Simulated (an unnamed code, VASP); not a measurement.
TaMo2C3 in VASP and in the unnamed code

Contents of INCAR:

```
SYSTEM = TaMo2C3
  ALGO = Normal
  EDIFF = 1E-6
  EDIFFG = -0.04
  ENCUT = 600
  GGA = PE
  IBRION = 2
  ISIF = 3
  ISMEAR = 0
  LASPH = .True.
  LCHARG = .False.
  LREAL = .False.
  LWAVE = .False.
  NELM = 60
  NSW = 90
  PREC = Accurate
  SIGMA = 0.1
```

Contents of KPOINTS:

```
k-points
0
Gamma
  4 4 4
  0 0 0
```

POSCAR

```
TaMo2C3
1.0
    4.2940474400      0.0000000000      0.0000000000
    0.0000000000      4.2940474400      0.0000000000
    0.0000000000      0.0000000000      5.7564940100
Ta Mo C
1 2 3
Direct
    0.5000000000      0.5000000000      0.5699483100
    0.0000000000      0.0000000000      0.5906674900
    0.5000000000      0.5000000000      0.0608994100
    0.0000000000      0.0000000000      0.3181171000
    0.0000000000      0.5000000000      0.6972956300
    0.5000000000      0.0000000000      0.6972956300
```

Input for the unnamed code:

```yaml
crystal:
  lattice:
    - [4.29404744, 0.0, 0.0]
    - [0.0, 4.29404744, 0.0]
    - [0.0, 0.0, 5.75649401]
  atoms:
    - { symbol: Ta, position: [0.5, 0.5, 0.56994831] }
    - { symbol: Mo, position: [0.0, 0.0, 0.59066749] }
    - { symbol: Mo, position: [0.5, 0.5, 0.06089941] }
    - { symbol: C, position: [0.0, 0.0, 0.3181171] }
    - { symbol: C, position: [0.0, 0.5, 0.69729563] }
    - { symbol: C, position: [0.5, 0.0, 0.69729563] }
basis:
  ecutwfc: 420
kpoints:
  mp_grid: { grid: [4, 4, 4] }
hamiltonian:
  xc: pbe
scf:
  occupations: { method: gaussian, width: 0.1 }
  lower_state_search: "off"
output:
  forces: true
  stress: true
  eigenvalues: true
relax:
  adjacent_minimum: "off"
  f_tol: 0.04
  max_steps: 70
  cell: { stress_tol: 0.4 }
```

Alike in both runs: task relaxation of cell and atoms; functional PBE; k mesh 4 × 4 × 4; occupations gaussian, width 0.1 eV; no spin polarisation.

|  | VASP | unnamed code |
| --- | --- | --- |
| version | VASP 6.6.1 | unnamed code |
| potentials or method | VASP PAW PBE potentials, release 64 (Ta_pv, Mo_sv, C) | scalar-relativistic, plane waves, PAW |
| plane-wave cutoff (eV) | 600 | 420 |
| valence electrons in the cell | 51 | 53 |

```csv
,VASP,unnamed code,unnamed code less VASP
"gap on the k mesh at the Fermi level, each at its own relaxed structure (eV)",none,none,-
relaxed volume (Å³/atom),12.81,13.72,+0.914
relaxed length of the cell vector where the two differ most in proportion (Å),5.364,6.860,+1.4963
```

A gap of «none» marks a metal or a gap that the smearing closes. One of these differences is far larger than is usual between the two programs; its cause wasn't traced. VASP's potentials hold 51 valence electrons a cell and the unnamed code's 53, so a difference there can come from the potentials and not from the codes.

The k mesh is coarse, so the values compare programs but aren't converged. Spin-orbit coupling is off throughout. Noted on VASP's run: the volume moved by over 15 %.

Cost of the runs:

- unnamed code: 143 s of wall time on 1 thread of an Intel Xeon Platinum 8259CL (Skylake/Cascade Lake), started by `dft run input.yaml --threads 1 --pin off --max-ram 2560MiB --backend cpu --events-out ev --progress --plain --runs-dir out`.

Each run was timed once on a host shared with other jobs, which can slow it. The unnamed code's time covers its whole relaxation, of 25 steps. The unnamed code was a development build. These times show the scale of the cost.
